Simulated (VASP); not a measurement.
# ZrO2 (P4_2/nmc) in VASP: notebook, part 2 of 2

VASP 6.6.1.

### Step 3. Elastic constants, PBEsol

This run uses another cell than the first one, of 10.91 Å³/atom.

INCAR

```
SYSTEM = ZrO2
  PREC = Accurate
  ENCUT = 600
  EDIFF = 1E-8
  ISMEAR = 0
  SIGMA = 0.01
  LREAL = .False.
  LASPH = .True.
  NELM = 120
  ALGO = Normal
  ISIF = 3
  LWAVE = .False.
  LCHARG = .False.
  GGA = PS
  NBANDS = 33
  IBRION = 6
  NFREE = 2
  POTIM = 0.015
  NSW = 1
  GGA_COMPAT = .False.
  KPAR = 4
```

KPOINTS

```
Automatic mesh
0
Gamma
  6 6 6
  0 0 0
```

POSCAR

```
ZrO2
1.0
    3.5700044016      0.0000000000      0.0000000000
    0.0000000000      3.5700044016      0.0000000000
    0.0000000000      0.0000000000      5.1384332559
Zr O
2 4
Direct
    0.0000000000      0.0000000000      0.0000000000
    0.5000000000      0.5000000000      0.5000000000
    0.0000000000      0.5000000000      0.2051858016
    0.0000000000      0.5000000000      0.7051858016
    0.5000000000      0.0000000000      0.2948141984
    0.5000000000      0.0000000000      0.7948141984
```

Potentials or basis: VASP PAW PBE potentials, release 64 (Zr_sv, O).

Started as:

```console
> cat potpaw_PBE.64/Zr_sv/POTCAR potpaw_PBE.64/O/POTCAR > POTCAR
> mpirun -np 4 vasp_std > vasp.out
```

OUTCAR:

```text
SYSTEM = ZrO2
   PREC = Accurate
   ENCUT = 600
   EDIFF = 1E-8
   ISMEAR = 0
   LREAL = .False.
   LASPH = .True.
   NELM = 120
   ISIF = 3
   GGA = PS
   IBRION = 6
   NFREE = 2
   POTIM = 0.015
   NSW = 1

 ion  position               nearest neighbor table
   1  0.000  0.000  0.000-   3 2.07   6 2.07   3 2.07   6 2.07   5 2.34   4 2.34   5 2.34   4 2.34
                             2 3.60   2 3.60   2 3.60   2 3.60   2 3.60   2 3.60   2 3.60   2 3.60
   2  0.500  0.500  0.500-   4 2.07   5 2.07   5 2.07   4 2.07   3 2.34   6 2.34   3 2.34   6 2.34
                             1 3.60   1 3.60   1 3.60   1 3.60   1 3.60   1 3.60   1 3.60   1 3.60
   3  0.000  0.500  0.205-   1 2.07   1 2.07   2 2.34   2 2.34
   4  0.000  0.500  0.705-   2 2.07   2 2.07   1 2.34   1 2.34
   5  0.500  0.000  0.295-   2 2.07   2 2.07   1 2.34   1 2.34
   6  0.500  0.000  0.795-   1 2.07   1 2.07   2 2.34   2 2.34

  LATTYP: Found a simple tetragonal cell.
 ALAT       =     3.5700044016
 C/A-ratio  =     1.4393352719

  Lattice vectors:

 A1 = (   3.5700044016,   0.0000000000,   0.0000000000)
 A2 = (   0.0000000000,   3.5700044016,   0.0000000000)
 A3 = (   0.0000000000,   0.0000000000,   5.1384332559)

Analysis of symmetry for initial positions (statically):
=====================================================================
 Subroutine PRICEL returns:
 Original cell was already a primitive cell.

 Routine SETGRP: Setting up the symmetry group for a
[... 1302 lines left out ...]
 ============================================

 INTERNAL STRAIN TENSOR FOR ION    1 for displacements in x,y,z  (eV/Angst):
          X           Y           Z          XY          YZ          ZX
  --------------------------------------------------------------------------------
  x     0.00000     0.00000     0.00000     0.00000     0.00000   -10.47993
  y     0.00000     0.00000    -0.00000     0.00000    10.47315     0.00000
  z   -16.67375    16.67423     0.00000    -0.00026    -0.00042     0.00015

 INTERNAL STRAIN TENSORS FROM DISPLACED ATOMS
 ============================================

 INTERNAL STRAIN TENSOR FOR ION    1 for displacements in x,y,z  (eV/Angst):
          X           Y           Z          XY          YZ          ZX
  --------------------------------------------------------------------------------
  x     0.00000     0.00000     0.00000     0.00000     0.00000   -10.47155
  y     0.00000     0.00000     0.00000     0.00000    10.47155     0.00000
  z   -16.63725    16.63725     0.00000     0.00000     0.00000     0.00000

 INTERNAL STRAIN TENSOR FOR ION    6 for displacements in x,y,z  (eV/Angst):
          X           Y           Z          XY          YZ          ZX
  --------------------------------------------------------------------------------
  x     0.00000     0.00000     0.00000     0.00000     0.00000     9.58875
  y     0.00000     0.00000     0.00000     0.00000    -4.27093     0.00000
  z    11.50665    -4.79846     7.57223     0.00000     0.00000     0.00000

 Eigenvectors and eigenvalues of the dynamical matrix
 ----------------------------------------------------

   1 f  =   19.658760 THz   123.519629 2PiTHz  655.745633 cm-1    81.302060 meV
             X         Y         Z           dx          dy          dz
      0.000000  0.000000  0.000000    -0.000000    0.000000   -0.000000
      1.785002  1.785002  2.569217     0.000000   -0.000000   -0.000000
      0.000000  1.785002  1.054334     0.000000   -0.000000   -0.500000
      0.000000  1.785002  3.623550    -0.000000    0.000000    0.500000
      1.785002  0.000000  1.514883    -0.000000    0.000000   -0.500000
      1.785002  0.000000  4.084100     0.000000   -0.000000    0.500000
[... 145 lines left out ...]
  18 f/i=    0.000850 THz     0.005339 2PiTHz    0.028342 cm-1     0.003514 meV
             X         Y         Z           dx          dy          dz
      0.000000  0.000000  0.000000    -0.091808    0.601427    0.000000
      1.785002  1.785002  2.569217    -0.091808    0.601427    0.000000
      0.000000  1.785002  1.054334    -0.038447    0.251923    0.000000
      0.000000  1.785002  3.623550    -0.038456    0.251862    0.000000
      1.785002  0.000000  1.514883    -0.038447    0.251923    0.000000
      1.785002  0.000000  4.084100    -0.038456    0.251862    0.000000

--------------------------------------------------------------------------------------------------------

 ELASTIC MODULI CONTR FROM IONIC RELAXATION (kBar)
 Direction    XX          YY          ZZ          XY          YZ          ZX
 --------------------------------------------------------------------------------
 XX        -743.4020    248.7892   -558.3211      0.0000      0.0000      0.0000
 YY         248.7892   -743.4020   -558.3211      0.0000     -0.0000      0.0000
 ZZ        -558.3211   -558.3211  -1260.4708      0.0000      0.0000      0.0000
 XY           0.0000      0.0000      0.0000      0.0000      0.0000      0.0000
 YZ           0.0000     -0.0000      0.0000      0.0000   -580.6913      0.0000
 ZX           0.0000      0.0000      0.0000      0.0000      0.0000   -580.6911
 --------------------------------------------------------------------------------

 TOTAL ELASTIC MODULI (kBar)
 Direction    XX          YY          ZZ          XY          YZ          ZX
 --------------------------------------------------------------------------------
 XX        3893.7735   2319.3494    739.7401      0.0000      0.0000      0.0000
 YY        2319.3494   3893.7735    739.7401      0.0000     -0.0000      0.0000
 ZZ         739.7401    739.7401   3406.7830      0.0000      0.0000      0.0000
 XY           0.0000      0.0000      0.0000   1764.6082      0.0000      0.0000
 YZ           0.0000     -0.0000      0.0000      0.0000    427.2932      0.0000
 ZX           0.0000      0.0000      0.0000      0.0000      0.0000    427.2934
 --------------------------------------------------------------------------------
```

OSZICAR:

```text
N       E                     dE             d eps       ncg     rms          rms(c)
DAV:   1     0.459361878391E+03    0.45936E+03   -0.29624E+04  2640   0.167E+03
[... 288 lines left out ...]
DAV:   2    -0.599688939788E+02   -0.23958E-02   -0.43319E-02  5203   0.120E+00    0.377E-01
DAV:   3    -0.599683625465E+02    0.53143E-03   -0.25699E-03  5766   0.350E-01    0.141E-01
DAV:   4    -0.599683476996E+02    0.14847E-04   -0.45026E-04  4985   0.135E-01    0.404E-02
DAV:   5    -0.599683463783E+02    0.13213E-05   -0.46706E-05  5149   0.480E-02    0.156E-02
DAV:   6    -0.599683451812E+02    0.11971E-05   -0.52281E-06  5240   0.192E-02    0.669E-03
DAV:   7    -0.599683447961E+02    0.38512E-06   -0.13683E-06  5594   0.827E-03    0.217E-03
DAV:   8    -0.599683447631E+02    0.33066E-07   -0.56586E-07  5166   0.462E-03    0.616E-04
DAV:   9    -0.599683447642E+02   -0.11250E-08   -0.28657E-08  3974   0.123E-03
  23 F= -.59968345E+02 E0= -.59968345E+02  d E =-.381659E-76
```

stdout:

```text
POSCAR found type information on POSCAR ZrO
 POSCAR found :  2 types and       6 ions
 scaLAPACK will be used
 -----------------------------------------------------------------------------
|                                                                             |
|                                                                             |
|     You enforced a specific xc type in the INCAR file but a different       |
|     I HOPE YOU KNOW WHAT YOU ARE DOING!                                     |
[... 44 lines left out ...]
 Finite differences progress:
 bond charge predicted
 Finite differences progress:
 bond charge predicted
 Finite differences progress:
 bond charge predicted
 Finite differences progress:
 bond charge predicted
 Finite differences progress:
 bond charge predicted
 Finite differences progress:
 bond charge predicted
 Finite differences progress:
```

Wall time 6.1 min (4 MPI ranks of Intel Xeon 6975P-C (Granite Rapids), shared host); peak memory 0.44 GiB.

What came out:

* Voigt bulk modulus: 212 GPa
* Highest phonon frequency at Γ, LO-TO splitting left out: 656 cm⁻¹

Phonon frequencies in cm⁻¹ (negative: imaginary):
```csv
q point,frequencies
"(0.000, 0.000, 0.000)",0 0 0 137 137 142 142 275 318 336 446 446 455 455 596 649 649 656
```

Elastic tensor in Voigt notation (GPa, in the Cartesian axes of the cell as first typed):
```
393 235  77   0   0   0
235 393  77   0   0   0
 77  77 344   0   0   0
  0   0   0  43   0   0
  0   0   0   0  43   0
  0   0   0   0   0 176
```

Clamped-ion elastic tensor (GPa):
```
467 210 133   0   0   0
210 467 133   0   0   0
133 133 470   0   0   0
  0   0   0 101   0   0
  0   0   0   0 101   0
  0   0   0   0   0 176
```

Note on the elastic constants: the cell is under a pressure of 3.3 GPa, the mean of the first three numbers on the first "in kB" line of OUTCAR. VASP's IBRION = 6 tables leave the pressure out of the nine constants of the upper-left block (C11, C12, …, C33). This is a convention, and it matters only for a stressed cell: the moduli and the test of stability need the slopes of stress against strain, which include it. So 3.3 GPa was added to those nine, and the others, such as C44, are unchanged. That makes C11 393 GPa in place of 389, and the Voigt bulk modulus 212 GPa in place of 209. The table in the OUTCAR excerpt is as VASP printed it.

Caveat: the cell is under stress, which shifts elastic constants; the PAW data sets were made with another functional, which shifts forces and pressure a little.
